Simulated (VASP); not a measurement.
# Hf2Se3S3 in VASP: a series of runs

Runs on Hf2Se3S3. Level: PBE+D3(BJ). Tasks: single point.

Program: VASP 6.6.1. These are calculated values, not measurements. Logs are shortened: lines on timing, memory, paths and dates and some standing lists are left out, and cuts for length are marked.

## 1. The cell of the first run

The cell holds a disordered packing, 16 atoms: a = 7.367 Å, b = 7.510 Å, c = 7.374 Å, α = 90.64°, β = 90.28°, γ = 90.68°.

## 2. Single point, PBE+D3(BJ)

Contents of INCAR:

```
ALGO = Normal
EDIFF = 1E-6
ENCUT = 400
GGA = PE
GGA_COMPAT = F
ISIF = 2
ISMEAR = -1
ISYM = -1
IVDW = 12
LASPH = T
LCHARG = F
LREAL = Auto
LWAVE = F
NBANDS = 70
NELM = 120
PREC = Accurate
SIGMA = 0.0758
```

Contents of KPOINTS:

```
explicit points
1
Reciprocal
  0.25000000   0.25000000   0.25000000 1
```

Contents of POSCAR:

```
Hf2Se3S3
1.0
    7.3673110000     -0.0439010000     -0.0180960000
   -0.0439010000      7.5102110000     -0.0415870000
   -0.0180960000     -0.0415870000      7.3739650000
Hf Se S
4 6 6
Direct
    0.0685288439      0.6395235556      0.9816855605
    0.4819591154      0.7118126600      0.5340077808
    0.4475942367      0.8362394141      0.0248782512
    0.8520959106      0.2515438863      0.2058768225
    0.5914894073      0.1309986196      0.9446533082
    0.1592188663      0.2955354931      0.0277741567
    0.6478391403      0.9749685616      0.3321910688
    0.7110996523      0.7516058318      0.8017264919
    0.4900663187      0.3881845025      0.3802659314
   -0.0098532328      0.1682216396      0.5263081028
    0.2653407712      0.6327601459      0.2730536696
    0.2273706654      0.8355268189      0.7236373584
    0.5153938839      0.5357178744      0.8354044896
    0.2603956299      0.3234004332      0.6155496226
    0.8108186791      0.5737199615      0.2343332070
    0.1235085325      0.8899271417      0.1455613649
```

Potentials or basis: VASP PAW PBE potentials, release 64 (Hf_pv, Se, S).

The run is started by

```
> cat potpaw_PBE.64/Hf_pv/POTCAR potpaw_PBE.64/Se/POTCAR potpaw_PBE.64/S/POTCAR > POTCAR
> mpirun -np 1 vasp_std > vasp.out
```

OUTCAR:

```text
EDIFF = 1E-6
   ENCUT = 400
   GGA = PE
   ISIF = 2
   ISMEAR = -1
   ISYM = -1
   IVDW = 12
   LASPH = T
   LREAL = Auto
   NELM = 120
   PREC = Accurate
 IVDW          = 12

 ion  position               nearest neighbor table
   1  0.069  0.640  0.982-  16 2.26  11 2.59  12 2.68   6 2.70  15 2.71   8 3.07   3 3.16   4 3.71

   2  0.482  0.712  0.534-  12 2.52  11 2.55   8 2.60  13 2.61   9 2.67   7 2.76   3 3.74
   3  0.448  0.836  0.025-   5 2.52  16 2.59   8 2.63  13 2.69  11 2.74  12 2.74   7 2.88   1 3.16
                             2 3.74
   4  0.852  0.252  0.206-  15 2.45   6 2.64  10 2.65   7 2.73   5 2.85   9 3.14   1 3.71
   5  0.591  0.131  0.945-   3 2.52   4 2.85
   6  0.159  0.296  0.028-   4 2.64   1 2.70
   7  0.648  0.975  0.332-   4 2.73   2 2.76   3 2.88
   8  0.711  0.752  0.802-  13 2.17   2 2.60   3 2.63   1 3.07
   9  0.490  0.388  0.380-  14 2.48  11 2.61   2 2.67   4 3.14
  10  0.990  0.168  0.526-  14 2.38   4 2.65
  11  0.265  0.633  0.273-  16 2.41   2 2.55   1 2.59   9 2.61   3 2.74
  12  0.227  0.836  0.724-   2 2.52   1 2.68   3 2.74
  13  0.515  0.536  0.835-   8 2.17   2 2.61   3 2.69
  14  0.260  0.323  0.616-  10 2.38   9 2.48
  15  0.811  0.574  0.234-   4 2.45   1 2.71
  16  0.124  0.890  0.146-   1 2.26  11 2.41   3 2.59

IMPORTANT INFORMATION: All symmetrisations will be switched off!
NOSYMM: (Re-)initialisation of all symmetry stuff for point group C_1.

----------------------------------------------------------------------------------------

                                     Primitive cell

  volume of cell :     407.9724

  direct lattice vectors                    reciprocal lattice vectors
     7.367311000 -0.043901000 -0.018096000     0.135740303  0.000795340  0.000337598
    -0.043901000  7.510211000 -0.041587000     0.000795340  0.133160870  0.000752940
    -0.018096000 -0.041587000  7.373965000     0.000337598  0.000752940  0.135617327

  length of vectors
     7.367464023  7.510454450  7.374104472     0.135743053  0.133165374  0.135619837

  position of ions in fractional coordinates (direct lattice)
     0.068528844  0.639523556  0.981685560
     0.481959115  0.711812660  0.534007781
     0.447594237  0.836239414  0.024878251
     0.852095911  0.251543886  0.205876823
     0.591489407  0.130998620  0.944653308
     0.159218866  0.295535493  0.027774157
[... 8 lines left out ...]
     0.810818679  0.573719961  0.234333207
     0.123508532  0.889927142  0.145561365

[... 51 lines left out ...]
   NSW    =      0    number of steps for IOM
   IBRION =     -1    ionic relax: 0-MD 1-quasi-New 2-CG
   NFREE  =      0    steps in history (QN), initial steepest desc. (CG)
   ISIF   =      2    stress and relaxation
   ISYM   =     -1    0-nonsym 1-usesym 2-fastsym
   POTIM  = 0.5000    time-step for ionic-motion
   TEBEG  =    0.0;   TEEND  =   0.0 temperature during run
   PSTRESS=    0.0 pullay stress
   NELECT =     112.0000    total number of electrons
   NUPDOWN=      -1.0000    fix difference up-down
   EMIN   =  10.00;   EMAX   =-10.00  energy-range for DOS
   EFERMI =   0.00;   METHOD = LEGACY
   ISMEAR =    -1;   SIGMA  =   0.08  broadening in eV -4-tet -1-fermi 0-gaus
   EFERMI_NEDOS =   21; number of points for ismear=-14 and -15
   IALGO  =     38    algorithm
   IMIX   =      4    mixing-type and parameters
     AMIX     =   0.40;   BMIX     =  1.00
     AMIX_MAG =   1.60;   BMIX_MAG =  1.00
  volume/ion in A,a.u.               =      25.50       172.07
  Fermi-wavevector in a.u.,A,eV,Ry     =   1.063989  2.010648 15.402789  1.132073
  Thomas-Fermi vector in A             =   2.199493
   LORBIT       =      0    0 simple, 1 ext, 2 COOP (PROOUT), +10 PAW based schemes
   GGA     = PE    functional components
   LHFCALC =     F    Hartree Fock is set to
   AEXX    =    0.0000 exact exchange contribution
   IVDW    =    12    specifies the selected vdW correction
   LEPSILON=     F    determine dielectric tensor
   LRPA    =     F    only Hartree local field effects (RPA)
 non-spin polarized calculation
  energy-cutoff  :      400.00
  volume of cell :      407.97
 maximum number of plane-waves:      7418
 NGX is ok and might be reduce to    48

 number of electron     111.9999995 magnetization

 Free energy of the ion-electron system (eV)
  ---------------------------------------------------
  ext. energy  EPLUGINS =         0.00000000
  ---------------------------------------------------
  free energy    TOTEN  =       -95.85855262 eV

  energy without entropy =      -95.83832777  energy(sigma->0) =      -95.84844019

 E-fermi :   3.2733     XC(G=0):  -9.1097

 val. band max:        2.9332848579   @ k =   0.2500   0.2500   0.2500
 cond. band min:       3.6081484272   @ k =   0.2500   0.2500   0.2500
 fundamental gap:      0.6748635693
 Fermi energy:         3.2732710709

 k-point     1 :       0.2500    0.2500    0.2500
  band No.  band energies     occupation
      1     -28.7682      2.00000
      2     -28.6944      2.00000
      3     -28.6136      2.00000
      4     -28.5931      2.00000
      5     -28.5146      2.00000
      6     -28.4866      2.00000
[... 60 lines left out ...]
     67       5.5893      0.00000
     68       5.7905      0.00000
 [bands above 68 left out]

------------------------ aborting loop because EDIFF is reached ----------------------------------------

 Edisp (eV)   -4.98051

 E8    (eV) :    -2.1417

  FORCE on cell =-STRESS in cart. coord.  units (eV):
  Direction    XX          YY          ZZ          XY          YZ          ZX
  --------------------------------------------------------------------------------------
  -------------------------------------------------------------------------------------
  Total     -12.89468     2.31084   -10.12594    -2.25264     4.27644     4.15030
  in kB     -50.63960     9.07508   -39.76628    -8.84651    16.79431    16.29894
  external pressure =      -27.11 kB  Pullay stress =        0.00 kB

 VOLUME and BASIS-vectors are now :
 -----------------------------------------------------------------------------
  energy-cutoff  :      400.00
  volume of cell :      407.97
      direct lattice vectors                 reciprocal lattice vectors
     7.367311000 -0.043901000 -0.018096000     0.135740303  0.000795340  0.000337598
    -0.043901000  7.510211000 -0.041587000     0.000795340  0.133160870  0.000752940
    -0.018096000 -0.041587000  7.373965000     0.000337598  0.000752940  0.135617327

 POSITION                                       TOTAL-FORCE (eV/Angst)
 -----------------------------------------------------------------------------------
      0.45903      4.75912      7.21108        -0.910347     -2.740011     -0.903388
      3.50983      5.30250      3.89943        -0.558263      0.666078     -0.360196
      3.26040      6.25965      0.14057         0.152131      0.163535      0.498654
      6.26289      1.84318      1.49225         0.098305      0.498443     -0.483655
      4.33484      0.91858      6.94969         0.823839      1.024271      0.087741
      1.15954      2.21139      0.18963        -1.317275      0.392039     -0.409013
[... 8 lines left out ...]
      5.94413      4.26342      1.68943         0.329461     -0.600176     -0.740951
      0.86822      6.67207      1.03412         0.416217      2.278938      1.550414
 -----------------------------------------------------------------------------------
    total drift:                               -0.000568      0.002655      0.008033

  FREE ENERGIE OF THE ION-ELECTRON SYSTEM (eV)
  ---------------------------------------------------
  free  energy   TOTEN  =      -100.8390630717 eV

  energy  without entropy=     -100.8188382294  energy(sigma->0) =     -100.82895065
```

stdout:

```text
POSCAR found type information on POSCAR HfSeS
 POSCAR found :  3 types and      16 ions
 scaLAPACK will be used
 LDA part: xc-table for (Slater+PW92), standard interpolation
 POSCAR, INCAR and KPOINTS ok, starting setup
 FFT: planning ... GRIDC
 FFT: planning ... GRID_SOFT
 FFT: planning ... GRID
 WAVECAR not read
 entering main loop
```

It took 86 s on 1 thread of Intel Xeon 8259CL, shared host; peak memory 0.33 GiB.

What came out:

- Free energy: -100.8391 eV
- Pressure: -2.7 GPa
- Largest force: 3.025 eV/Å
- Dispersion energy per atom: -0.311 eV

Forces in eV/Å, atoms in the order of the input:
```
Hf  -0.910 -2.740 -0.903
Hf  -0.558  0.666 -0.360
Hf   0.152  0.164  0.499
Hf   0.098  0.498 -0.484
Se   0.824  1.024  0.088
Se  -1.317  0.392 -0.409
Se  -0.993 -1.351  1.003
Se   2.241  0.531 -0.422
Se  -1.074 -0.168  0.519
Se   0.409  0.537 -0.335
S    0.895  0.570 -0.453
S    0.307 -0.379  0.509
S   -0.502 -1.056  0.540
S   -0.316 -0.367 -0.600
S    0.329 -0.600 -0.741
S    0.416  2.279  1.550
```

Levels at points of the mesh, in eV from the Fermi level:
| k point | band 54 | band 55 | band 56 | band 57 | band 58 | band 59 |
| --- | --- | --- | --- | --- | --- | --- |
| (0.25, 0.25, 0.25) | -0.96 | -0.54 | -0.34 | 0.33 | 0.73 | 0.93 |

Caveat: the atoms stand as in a frame of molecular dynamics; spin-orbit coupling is left out, which moves the levels of the heavy elements.

## 3. Single point, PBE+D3(BJ)

Contents of INCAR:

```
PREC = Accurate
ENCUT = 400
EDIFF = 1E-6
ISMEAR = -1
SIGMA = 0.0758
LREAL = Auto
LASPH = True
NELM = 120
ALGO = Normal
ISIF = 2
LWAVE = False
LCHARG = False
GGA = PE
IVDW = 12
NBANDS = 70
ISYM = -1
GGA_COMPAT = False
```

KPOINTS is that of step 2.

Contents of POSCAR:

```
Hf2Se3S3
1.0
    7.3673110000     -0.0439010000     -0.0180960000
   -0.0439010000      7.5102110000     -0.0415870000
   -0.0180960000     -0.0415870000      7.3739650000
Hf Se S
4 6 6
Direct
    0.0451884446      0.6342042480      0.9817707817
    0.4834207828      0.7112482904      0.5331973592
    0.4403812240      0.8487822419      0.0134309623
    0.8763039705      0.2390972488      0.2236556498
    0.6175777284      0.1630327513      0.9576089295
    0.1181340442      0.2930852637     -0.0237341389
    0.6098623416      0.9618204543      0.3320987144
    0.7508900468      0.7798764822      0.7994111485
    0.4924329836      0.3968400690      0.3860665809
   -0.0054239508      0.1609762312      0.5513400683
    0.2824973058      0.6416659434      0.2506483327
    0.2369720087      0.8488691638      0.7699094269
    0.5178049380      0.5268292050      0.8444787091
    0.2552367294      0.3275778125      0.5978873974
    0.7978347205      0.5474530625      0.2075473029
    0.1021481717      0.9108717691      0.1956325935
```

Potentials or basis: VASP PAW PBE potentials, release 64 (Hf_pv, Se, S).

The run is started by

```
> cat potpaw_PBE.64/Hf_pv/POTCAR potpaw_PBE.64/Se/POTCAR potpaw_PBE.64/S/POTCAR > POTCAR
> mpirun -np 1 vasp_std > vasp.out
```

OUTCAR:

```text
PREC = Accurate
   ENCUT = 400
   EDIFF = 1E-6
   ISMEAR = -1
   LREAL = Auto
   LASPH = True
   NELM = 120
   ISIF = 2
   GGA = PE
   IVDW = 12
   ISYM = -1
 IVDW          = 12

 ion  position               nearest neighbor table
   1  0.045  0.634  0.982-  15 2.56  16 2.62   6 2.62  11 2.64  12 2.66   8 2.79   3 3.32   4 3.69

   2  0.483  0.711  0.533-   7 2.58   9 2.59  11 2.59  13 2.71  12 2.73   8 2.81   3 3.69
   3  0.440  0.849  0.013-  12 2.33  11 2.62   5 2.72  13 2.77   7 2.78   8 2.83  16 2.88   1 3.32
                             2 3.69
   4  0.876  0.239  0.224-  15 2.40   6 2.59  10 2.64   5 2.78   7 2.96  16 3.00   9 3.30   1 3.69

   5  0.618  0.163  0.958-   3 2.72   4 2.78
   6  0.118  0.293  0.976-   4 2.59   1 2.62
   7  0.610  0.962  0.332-   2 2.58   3 2.78   4 2.96
   8  0.751  0.780  0.799-  13 2.57   1 2.79   2 2.81   3 2.83
   9  0.492  0.397  0.386-  14 2.41   2 2.59  11 2.62   4 3.30
  10  0.995  0.161  0.551-  14 2.30   4 2.64
  11  0.282  0.642  0.251-  16 2.47   2 2.59   9 2.62   3 2.62   1 2.64
  12  0.237  0.849  0.770-   3 2.33   1 2.66   2 2.73
  13  0.518  0.527  0.844-   8 2.57   2 2.71   3 2.77
  14  0.255  0.328  0.598-  10 2.30   9 2.41
  15  0.798  0.547  0.208-   4 2.40   1 2.56
  16  0.102  0.911  0.196-  11 2.47   1 2.62   3 2.88   4 3.00

IMPORTANT INFORMATION: All symmetrisations will be switched off!
NOSYMM: (Re-)initialisation of all symmetry stuff for point group C_1.

----------------------------------------------------------------------------------------

                                     Primitive cell

  volume of cell :     407.9724

  direct lattice vectors                    reciprocal lattice vectors
     7.367311000 -0.043901000 -0.018096000     0.135740303  0.000795340  0.000337598
    -0.043901000  7.510211000 -0.041587000     0.000795340  0.133160870  0.000752940
    -0.018096000 -0.041587000  7.373965000     0.000337598  0.000752940  0.135617327

  length of vectors
     7.367464023  7.510454450  7.374104472     0.135743053  0.133165374  0.135619837

  position of ions in fractional coordinates (direct lattice)
[... 91 lines left out ...]
   LHFCALC =     F    Hartree Fock is set to
   AEXX    =    0.0000 exact exchange contribution
   IVDW    =    12    specifies the selected vdW correction
   LEPSILON=     F    determine dielectric tensor
   LRPA    =     F    only Hartree local field effects (RPA)
 non-spin polarized calculation
  energy-cutoff  :      400.00
  volume of cell :      407.97
 maximum number of plane-waves:      7418
 NGX is ok and might be reduce to    48

 number of electron     111.9999998 magnetization

 Free energy of the ion-electron system (eV)
  ---------------------------------------------------
  ext. energy  EPLUGINS =         0.00000000
  ---------------------------------------------------
  free energy    TOTEN  =       -96.12060919 eV

  energy without entropy =      -96.05314720  energy(sigma->0) =      -96.08687819

 E-fermi :   3.2824     XC(G=0):  -9.1364

 val. band max:        3.0689788922   @ k =   0.2500   0.2500   0.2500
 cond. band min:       3.4955004238   @ k =   0.2500   0.2500   0.2500
 fundamental gap:      0.4265215316
 Fermi energy:         3.2823873447

 k-point     1 :       0.2500    0.2500    0.2500
  band No.  band energies     occupation
      1     -28.8887      2.00000
      2     -28.8587      2.00000
      3     -28.7989      2.00000
      4     -28.7655      2.00000
      5     -28.6270      2.00000
      6     -28.6195      2.00000
[... 60 lines left out ...]
     67       5.6315      0.00000
     68       5.8411      0.00000
 [bands above 68 left out]

------------------------ aborting loop because EDIFF is reached ----------------------------------------

 Edisp (eV)   -4.98200

 E8    (eV) :    -2.1433

  FORCE on cell =-STRESS in cart. coord.  units (eV):
  Direction    XX          YY          ZZ          XY          YZ          ZX
  --------------------------------------------------------------------------------------
  -------------------------------------------------------------------------------------
  Total     -13.01812    -7.33188    -9.59917    -2.52316     1.24632     4.45219
  in kB     -51.12437   -28.79355   -37.69756    -9.90887     4.89452    17.48451
  external pressure =      -39.21 kB  Pullay stress =        0.00 kB

 VOLUME and BASIS-vectors are now :
 -----------------------------------------------------------------------------
  energy-cutoff  :      400.00
  volume of cell :      407.97
      direct lattice vectors                 reciprocal lattice vectors
     7.367311000 -0.043901000 -0.018096000     0.135740303  0.000795340  0.000337598
    -0.043901000  7.510211000 -0.041587000     0.000795340  0.133160870  0.000752940
    -0.018096000 -0.041587000  7.373965000     0.000337598  0.000752940  0.135617327

 POSITION                                       TOTAL-FORCE (eV/Angst)
 -----------------------------------------------------------------------------------
      0.28731      4.72020      7.21235        -0.356467      0.070731      1.181163
      3.52064      5.29823      3.89345        -0.374848      0.534033      1.164190
      3.20692      6.35464      0.05577         1.506879     -0.224012      1.020934
      6.44146      1.74790      1.62343        -1.060972     -0.581558     -0.904856
      4.52540      1.15747      7.04342         0.354246     -0.323673      0.130570
      0.83980      2.15535      7.18462        -0.035860      0.611949      0.180362
[... 8 lines left out ...]
      5.85011      4.06783      1.49324         0.696220      0.207835      0.039558
      0.70903      6.82822      1.40286         0.896793     -1.017445     -1.126968
 -----------------------------------------------------------------------------------
    total drift:                               -0.016189     -0.000079     -0.000066

  FREE ENERGIE OF THE ION-ELECTRON SYSTEM (eV)
  ---------------------------------------------------
  free  energy   TOTEN  =      -101.1026128833 eV

  energy  without entropy=     -101.0351508906  energy(sigma->0) =     -101.06888189
```

OSZICAR:

```text
N       E                     dE             d eps       ncg     rms          rms(c)
DAV:   1     0.609777429535E+03    0.60978E+03   -0.45490E+04   156   0.115E+03
DAV:   2    -0.451287964359E+02   -0.65491E+03   -0.62569E+03   176   0.271E+02
DAV:   3    -0.102204149737E+03   -0.57075E+02   -0.56096E+02   176   0.703E+01
DAV:   4    -0.103706259723E+03   -0.15021E+01   -0.14947E+01   168   0.130E+01
DAV:   5    -0.103775473173E+03   -0.69213E-01   -0.69170E-01   184   0.245E+00    0.802E+01
DAV:   6    -0.963321038930E+02    0.74434E+01   -0.22727E+01   154   0.127E+01    0.559E+01
DAV:   7    -0.961876803508E+02    0.14442E+00   -0.53371E+00   168   0.770E+00    0.107E+01
DAV:   8    -0.961382932950E+02    0.49387E-01   -0.66406E-01   160   0.292E+00    0.333E+00
DAV:   9    -0.961227558086E+02    0.15537E-01   -0.16865E-01   168   0.118E+00    0.164E+00
DAV:  10    -0.961206743448E+02    0.20815E-02   -0.19890E-02   176   0.535E-01    0.558E-01
DAV:  11    -0.961205079259E+02    0.16642E-03   -0.61648E-03   168   0.270E-01    0.167E-01
DAV:  12    -0.961205568544E+02   -0.48928E-04   -0.94621E-04   168   0.999E-02    0.136E-01
DAV:  13    -0.961205906488E+02   -0.33794E-04   -0.18854E-04   176   0.423E-02    0.581E-02
DAV:  14    -0.961206030831E+02   -0.12434E-04   -0.32830E-05   168   0.202E-02    0.299E-02
DAV:  15    -0.961206069977E+02   -0.39146E-05   -0.18319E-05   192   0.121E-02    0.152E-02
DAV:  16    -0.961206084286E+02   -0.14309E-05   -0.28178E-06   120   0.541E-03    0.569E-03
DAV:  17    -0.961206091896E+02   -0.76106E-06   -0.73198E-07    88   0.276E-03
   1 F= -.10110261E+03 E0= -.10106888E+03  d E =-.674620E-01
```

stdout:

```text
POSCAR found type information on POSCAR HfSeS
 POSCAR found :  3 types and      16 ions
 scaLAPACK will be used
 LDA part: xc-table for (Slater+PW92), standard interpolation
 POSCAR, INCAR and KPOINTS ok, starting setup
 FFT: planning ... GRIDC
 FFT: planning ... GRID_SOFT
 FFT: planning ... GRID
 WAVECAR not read
 entering main loop
```

Run time: 1.7 min. Hardware: 1 thread of Intel Xeon 8259CL, shared host; peak memory 0.33 GiB.

Results:

| Property | Result |
| --- | --- |
| Free energy | -101.1026 eV |
| Pressure | -3.9 GPa |
| Largest force | 1.834 eV/Å |
| Dispersion energy per atom | -0.311 eV |

Forces in eV/Å, atoms in the order of the input:
```
Hf  -0.356  0.071  1.181
Hf  -0.375  0.534  1.164
Hf   1.507 -0.224  1.021
Hf  -1.061 -0.582 -0.905
Se   0.354 -0.324  0.131
Se  -0.036  0.612  0.180
Se   0.201 -0.098  0.824
Se  -0.797 -0.451 -0.263
Se  -0.680 -1.110 -0.254
Se  -0.208  0.632 -0.651
S   -0.325  0.537  0.152
S   -0.732 -0.214 -1.636
S    0.531  1.314 -0.221
S    0.385  0.113  0.363
S    0.696  0.208  0.040
S    0.897 -1.017 -1.127
```

Stress tensor (GPa, compression positive):
```
-5.11 -0.99  1.75
-0.99 -2.88  0.49
 1.75  0.49 -3.77
```

Levels at points of the mesh, in eV from the Fermi level:
| k point | band 53 | band 54 | band 55 | band 56 | band 57 | band 58 | band 59 | band 60 |
| --- | --- | --- | --- | --- | --- | --- | --- | --- |
| (0.25, 0.25, 0.25) | -1.19 | -0.86 | -0.55 | -0.21 | 0.21 | 0.60 | 0.70 | 0.89 |

Caveat: the atoms stand as in a frame of molecular dynamics; spin-orbit coupling is left out, which moves the levels of the heavy elements.

(Part 1 of 2 ends here.)
